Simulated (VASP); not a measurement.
# CsRu (Pm-3m) in VASP: single point with r2SCAN+U

Aim: the single point of CsRu with r2SCAN+U.

All numbers are computed with VASP 6.6.1; they aren't measurements. Logs are shortened: lines on timing, memory, paths and dates and some standing lists are left out, and cuts for length are marked.

### Step 1. The cell of the first run

It takes space group Pm-3m (No. 221, cubic). The conventional cell has a = 4.196 Å, b = 4.196 Å, c = 4.196 Å, α = 90.00°, β = 90.00°, γ = 90.00°. Within 4.8 Å of Cs (site symmetry m-3m) lie 8 Ru at 3.63 Å and 6 Cs at 4.20 Å. Ru (site symmetry m-3m) has 8 Cs at 3.63 Å and 6 Ru at 4.20 Å within 4.8 Å.

### Step 2. Single point, r2SCAN+U

Input file POSCAR:

```
CsRu
1.0
    4.1959860000      0.0000000000      0.0000000000
    0.0000000000      4.1959860000      0.0000000000
    0.0000000000      0.0000000000      4.1959860000
Cs Ru
1 1
Direct
    0.5000000000      0.5000000000      0.5000000000
    0.0000000000      0.0000000000      0.0000000000
```

Input file INCAR.step1:

```
PREC = Accurate
ENCUT = 550
ISMEAR = -1
SIGMA = 0.1
LREAL = False
LASPH = True
NELM = 200
LMAXMIX = 4
LDAU = True
LDAUTYPE = 2
LDAUL = -1 2
LDAUU = 0 2.59
LDAUJ = 0 0
NBANDS = 18
GGA = PE
ALGO = Normal
EDIFF = 1E-5
LWAVE = True
LCHARG = False
GGA_COMPAT = False
```

Input file INCAR.step2:

```
PREC = Accurate
ENCUT = 550
EDIFF = 1E-6
ISMEAR = -1
SIGMA = 0.1
LREAL = False
LASPH = True
NELM = 200
ALGO = Normal
ISIF = 2
LWAVE = False
LCHARG = False
LMAXMIX = 4
LDAU = True
LDAUTYPE = 2
LDAUL = -1 2
LDAUU = 0 2.59
LDAUJ = 0 0
LDAUPRINT = 1
METAGGA = R2SCAN
LMIXTAU = True
NBANDS = 18
ISTART = 1
GGA_COMPAT = False
```

Input file KPOINTS:

```
Automatic mesh
0
Gamma
  8 8 8
```

Potentials or basis: VASP PAW PBE potentials, release 64 (Cs_sv, Ru_pv).

Run with:

```console
$ cat potpaw_PBE.64/Cs_sv/POTCAR potpaw_PBE.64/Ru_pv/POTCAR > POTCAR
$ cp INCAR.step1 INCAR
$ mpirun -np 1 vasp_std > vasp.out
$ cp INCAR.step2 INCAR
$ mpirun -np 1 vasp_std > vasp.out
```

OUTCAR:

```text
PREC = Accurate
   ENCUT = 550
   EDIFF = 1E-6
   ISMEAR = -1
   LREAL = False
   LASPH = True
   NELM = 200
   ISIF = 2
   METAGGA = R2SCAN
   ISTART = 1

 ion  position               nearest neighbor table
   1  0.500  0.500  0.500-
   2  0.000  0.000  0.000-

  LATTYP: Found a simple cubic cell.
 ALAT       =     4.1959860000

  Lattice vectors:

 A1 = (   4.1959860000,   0.0000000000,   0.0000000000)
 A2 = (   0.0000000000,   4.1959860000,   0.0000000000)
 A3 = (   0.0000000000,   0.0000000000,   4.1959860000)

Analysis of symmetry for initial positions (statically):
=====================================================================
 Subroutine PRICEL returns:
 Original cell was already a primitive cell.

 Routine SETGRP: Setting up the symmetry group for a
 simple cubic supercell.

 Subroutine GETGRP returns: Found 48 space group operations
 (whereof 48 operations were pure point group operations)
 out of a pool of 48 trial point group operations.

The static configuration has the point symmetry O_h .

Analysis of symmetry for dynamics (positions and initial velocities):
=====================================================================
 Subroutine PRICEL returns:
 Original cell was already a primitive cell.

 Routine SETGRP: Setting up the symmetry group for a
 simple cubic supercell.

 Subroutine GETGRP returns: Found 48 space group operations
 (whereof 48 operations were pure point group operations)
 out of a pool of 48 trial point group operations.

The dynamic configuration has the point symmetry O_h .

 Subroutine INISYM returns: Found 48 space group operations
 (whereof 48 operations are pure point group operations),
 and found     1 'primitive' translations

----------------------------------------------------------------------------------------

                                     Primitive cell

  volume of cell :      73.8758

  direct lattice vectors                    reciprocal lattice vectors
     4.195986000  0.000000000  0.000000000     0.238323007  0.000000000  0.000000000
     0.000000000  4.195986000  0.000000000     0.000000000  0.238323007  0.000000000
     0.000000000  0.000000000  4.195986000     0.000000000  0.000000000  0.238323007

  length of vectors
     4.195986000  4.195986000  4.195986000     0.238323007  0.238323007  0.238323007

  position of ions in fractional coordinates (direct lattice)
     0.500000000  0.500000000  0.500000000
     0.000000000  0.000000000  0.000000000

  ion indices of the primitive-cell ions
   primitive index   ion index
                 1           1
                 2           2

----------------------------------------------------------------------------------------

 KPOINTS: Automatic mesh

Automatic generation of k-mesh.
 Grid dimensions read from file:
 generate k-points for:    8    8    8

 Generating k-lattice:

  Cartesian coordinates                     Fractional coordinates (reciprocal lattice)
     0.029790376  0.000000000  0.000000000     0.125000000  0.000000000  0.000000000
     0.000000000  0.029790376  0.000000000     0.000000000  0.125000000  0.000000000
     0.000000000  0.000000000  0.029790376     0.000000000  0.000000000  0.125000000

  Length of vectors
     0.029790376  0.029790376  0.029790376

  Shift w.r.t. Gamma in fractional coordinates (k-lattice)
     0.000000000  0.000000000  0.000000000

 Subroutine IBZKPT returns following result:
 ===========================================

 Found     35 irreducible k-points:

 Following reciprocal coordinates:
            Coordinates               Weight
  0.000000  0.000000  0.000000      1.000000
  0.125000  0.000000  0.000000      6.000000
  0.250000  0.000000  0.000000      6.000000
  0.375000  0.000000  0.000000      6.000000
  0.500000  0.000000  0.000000      3.000000
  0.125000  0.125000  0.000000     12.000000
[... 16 lines left out ...]
  0.375000  0.375000  0.125000     24.000000
  0.500000  0.375000  0.125000     24.000000
 [... further k-points ...]
   k-points           NKPTS =     35   k-points in BZ     NKDIM =     35   number of bands    NBANDS=     18
   number of dos      NEDOS =    301   number of ions     NIONS =      2
   total plane-waves  NPLWV =  32768
   dimension x,y,z NGX =    32 NGY =   32 NGZ =   32
   dimension x,y,z NGXF=    64 NGYF=   64 NGZF=   64
   ions per type =               1   1
   NGX,Y,Z   is equivalent  to a cutoff of  12.68, 12.68, 12.68 a.u.
   NGXF,Y,Z  is equivalent  to a cutoff of  25.36, 25.36, 25.36 a.u.
 SYSTEM =  unknown system
   PREC   = accura    normal or accurate (medium, high low for compatibility)
   ISTART =      1    job   : 0-new  1-cont  2-samecut
   ICHARG =      0    charge: 1-file 2-atom 10-const
   ISPIN  =      1    spin polarized calculation?
   LNONCOLLINEAR =      F non collinear calculations
   LSORBIT =      F    spin-orbit coupling
   LASPH  =      T    aspherical Exc in radial PAW
   ENCUT  =  550.0 eV  40.42 Ry    6.36 a.u.   8.02  8.02  8.02*2*pi/ulx,y,z
   NELM   =    200;   NELMIN=  2; NELMDL=  0     # of ELM steps
   EDIFF  = 0.1E-05   stopping-criterion for ELM
   LREAL  =      F    real-space projection
   EDIFFG = 0.1E-04   stopping-criterion for IOM
   NSW    =      0    number of steps for IOM
   IBRION =     -1    ionic relax: 0-MD 1-quasi-New 2-CG
   NFREE  =      0    steps in history (QN), initial steepest desc. (CG)
   ISIF   =      2    stress and relaxation
   ISYM   =      2    0-nonsym 1-usesym 2-fastsym
   POTIM  = 0.5000    time-step for ionic-motion
   TEBEG  =    0.0;   TEEND  =   0.0 temperature during run
   PSTRESS=    0.0 pullay stress
   NELECT =      23.0000    total number of electrons
   NUPDOWN=      -1.0000    fix difference up-down
   EMIN   =  10.00;   EMAX   =-10.00  energy-range for DOS
   EFERMI =   0.00;   METHOD = LEGACY
   ISMEAR =    -1;   SIGMA  =   0.10  broadening in eV -4-tet -1-fermi 0-gaus
   EFERMI_NEDOS =   21; number of points for ismear=-14 and -15
   IALGO  =     38    algorithm
   IMIX   =      4    mixing-type and parameters
     AMIX     =   0.40;   BMIX     =  1.00
     AMIX_MAG =   1.60;   BMIX_MAG =  1.00
  volume/ion in A,a.u.               =      36.94       249.27
  Fermi-wavevector in a.u.,A,eV,Ry     =   1.109558  2.096761 16.750396  1.231119
  Thomas-Fermi vector in A             =   2.246099
   LORBIT       =      0    0 simple, 1 ext, 2 COOP (PROOUT), +10 PAW based schemes
 LDA+U is selected, type is set to LDAUTYPE =  2
   angular momentum for each species LDAUL =    -1    2
   U (eV)           for each species LDAUU =   0.0  2.6
   J (eV)           for each species LDAUJ =   0.0  0.0
   METAGGA = R2SCAN    functional components
   LHFCALC =     F    Hartree Fock is set to
   AEXX    =    0.0000 exact exchange contribution
   IVDW    =     0    specifies the selected vdW correction
   LEPSILON=     F    determine dielectric tensor
   LRPA    =     F    only Hartree local field effects (RPA)
 non-spin polarized calculation
  energy-cutoff  :      550.00
  volume of cell :       73.88
 maximum number of plane-waves:      2192
   NGX = 17   NGY = 17   NGZ = 17

atom =   2  type =  2  l = 2

 onsite density matrix

spin component  1

  0.8364 -0.0000 -0.0000 -0.0000  0.0000
 -0.0000  0.8364 -0.0000 -0.0000  0.0000
 -0.0000 -0.0000  0.2958 -0.0000  0.0000
 -0.0000 -0.0000 -0.0000  0.8364 -0.0000
  0.0000  0.0000  0.0000 -0.0000  0.2958

spin component  2

  0.8364 -0.0000 -0.0000 -0.0000  0.0000
 -0.0000  0.8364 -0.0000 -0.0000  0.0000
 -0.0000 -0.0000  0.2958 -0.0000  0.0000
 -0.0000 -0.0000 -0.0000  0.8364 -0.0000
  0.0000  0.0000  0.0000 -0.0000  0.2958

 occupancies and eigenvectors

  o =  0.2958  v =  0.0000 -0.0000  0.0703 -0.0000 -0.9975  0.0000  0.0000  0.0000  0.0000  0.0000      0.0000  0.0000  0.0000  0.0000  0.0000  0.0000  0.0000  0.0000  0.0000  0.0000
  o =  0.2958  v =  0.0000  0.0000  0.0000  0.0000  0.0000  0.0000 -0.0000  0.0703 -0.0000 -0.9975      0.0000  0.0000  0.0000  0.0000  0.0000  0.0000  0.0000  0.0000  0.0000  0.0000
  o =  0.2958  v =  0.0000 -0.0000 -0.9975  0.0000 -0.0703  0.0000  0.0000  0.0000  0.0000  0.0000      0.0000  0.0000  0.0000  0.0000  0.0000  0.0000  0.0000  0.0000  0.0000  0.0000
  o =  0.2958  v =  0.0000  0.0000  0.0000  0.0000  0.0000  0.0000 -0.0000 -0.9975  0.0000 -0.0703      0.0000  0.0000  0.0000  0.0000  0.0000  0.0000  0.0000  0.0000  0.0000  0.0000
  o =  0.8364  v =  0.0000  0.5025 -0.0000 -0.8646 -0.0000  0.0000  0.0000  0.0000  0.0000  0.0000      0.0000  0.0000  0.0000  0.0000  0.0000  0.0000  0.0000  0.0000  0.0000  0.0000
  o =  0.8364  v =  0.0000  0.0000  0.0000  0.0000  0.0000  0.0000  0.5025 -0.0000 -0.8646 -0.0000      0.0000  0.0000  0.0000  0.0000  0.0000  0.0000  0.0000  0.0000  0.0000  0.0000
  o =  0.8364  v =  0.0000  0.0000  0.0000  0.0000  0.0000  0.0000  0.8646  0.0000  0.5025 -0.0000      0.0000  0.0000  0.0000  0.0000  0.0000  0.0000  0.0000  0.0000  0.0000  0.0000
  o =  0.8364  v =  0.0000  0.8646  0.0000  0.5025 -0.0000  0.0000  0.0000  0.0000  0.0000  0.0000      0.0000  0.0000  0.0000  0.0000  0.0000  0.0000  0.0000  0.0000  0.0000  0.0000
  o =  0.8364  v =  0.0000  0.0000  0.0000  0.0000  0.0000  1.0000  0.0000  0.0000  0.0000  0.0000      0.0000  0.0000  0.0000  0.0000  0.0000  0.0000  0.0000  0.0000  0.0000  0.0000
  o =  0.8364  v =  1.0000  0.0000  0.0000  0.0000  0.0000  0.0000  0.0000  0.0000  0.0000  0.0000      0.0000  0.0000  0.0000  0.0000  0.0000  0.0000  0.0000  0.0000  0.0000  0.0000

 number of electron      22.9999992 magnetization

 Free energy of the ion-electron system (eV)
  ---------------------------------------------------
  ext. energy  EPLUGINS =         0.00000000
  ---------------------------------------------------
  free energy    TOTEN  =       -43.01045813 eV

  energy without entropy =      -42.91110533  energy(sigma->0) =      -42.96078173

 E-fermi :   2.8011     XC(G=0):  -9.2923

 val. band max:        2.7944352314   @ k =   0.5000   0.2500   0.2500
 cond. band min:       2.8197522880   @ k =   0.3750   0.2500   0.2500
 fundamental gap:      0.0253170566
 Fermi energy:         2.8010830704

 k-point     1 :       0.0000    0.0000    0.0000
  band No.  band energies     occupation
      1     -39.7449      2.00000
      2     -39.7449      2.00000
      3     -39.7449      2.00000
      4     -19.7248      2.00000
      5      -5.9074      2.00000
      6      -5.9074      2.00000
[... 481 lines left out ...]
      5      -6.6211      2.00000
      6      -6.4891      2.00000
[... 10 lines left out ...]
     17       9.4827      0.00000
     18      10.0439      0.00000

 [... further k-points ...]

------------------------ aborting loop because EDIFF is reached ----------------------------------------

  FORCE on cell =-STRESS in cart. coord.  units (eV):
  Direction    XX          YY          ZZ          XY          YZ          ZX
  --------------------------------------------------------------------------------------
  -------------------------------------------------------------------------------------
  Total       -0.7382392     -0.7382392     -0.7382392      0.0000000     -0.0000000     -0.0000000
  in kB      -16.0105263    -16.0105263    -16.0105263      0.0000000     -0.0000000     -0.0000000
  external PRESSURE =     -16.0105263 kB  Pullay stress =       0.0000000 kB

 VOLUME and BASIS-vectors are now :
 -----------------------------------------------------------------------------
  energy-cutoff  :      550.00
  volume of cell :       73.88
      direct lattice vectors                 reciprocal lattice vectors
     4.195986000  0.000000000  0.000000000     0.238323007  0.000000000  0.000000000
     0.000000000  4.195986000  0.000000000     0.000000000  0.238323007  0.000000000
     0.000000000  0.000000000  4.195986000     0.000000000  0.000000000  0.238323007

 POSITION                                       TOTAL-FORCE (eV/Angst)
 -----------------------------------------------------------------------------------
      2.09799      2.09799      2.09799         0.000000      0.000000      0.000000
      0.00000      0.00000      0.00000         0.000000      0.000000      0.000000
 -----------------------------------------------------------------------------------
    total drift:                                0.000000      0.000000     -0.000000

  FREE ENERGIE OF THE ION-ELECTRON SYSTEM (eV)
  ---------------------------------------------------
  free  energy   TOTEN  =       -43.0104581272 eV

  energy  without entropy=      -42.9111053298  energy(sigma->0) =      -42.96078173
```

It took 3.4 min on 1 thread of Intel Xeon 8481C, shared host; peak memory 0.21 GiB.

Results:

| Quantity | Value |
| --- | --- |
| Free energy | -43.0105 eV |
| Pressure | -1.6 GPa |
| Band gap on the k mesh | zero (an odd number of electrons rules out a gap without spin polarisation) |

Levels at points of the mesh, in eV from the Fermi level:
| k point | band 9 | band 10 | band 11 | band 12 | band 13 | band 14 |
| --- | --- | --- | --- | --- | --- | --- |
| (0.00, 0.00, 0.00) | -1.16 | -1.16 | -1.16 | -0.64 | -0.64 | 4.39 |
| (0.50, 0.00, 0.00) | -1.14 | -1.10 | -0.27 | -0.12 | 0.82 | 1.33 |
| (0.50, 0.50, 0.00) | -1.44 | -1.44 | -1.22 | 0.88 | 1.22 | 3.67 |
| (0.50, 0.50, 0.50) | -1.16 | -1.16 | 0.90 | 0.90 | 1.32 | 1.32 |

Eigenvalues of the final occupation matrices:
```
    site  spin  trace               eigenvalues
site 2 d     1   3.10  0.30 0.30 0.84 0.84 0.84
site 2 d     2   3.10  0.30 0.30 0.84 0.84 0.84
```

Caveat: the PAW data sets were made with another functional, which shifts forces and pressure a little; spin-orbit coupling is left out, which moves the levels of the heavy elements; U without spin polarisation on a metal has little footing; the U is typed as a test and isn't derived for this compound.

The gap in the log of VASP goes by the Fermi energy; the results here count the filled bands.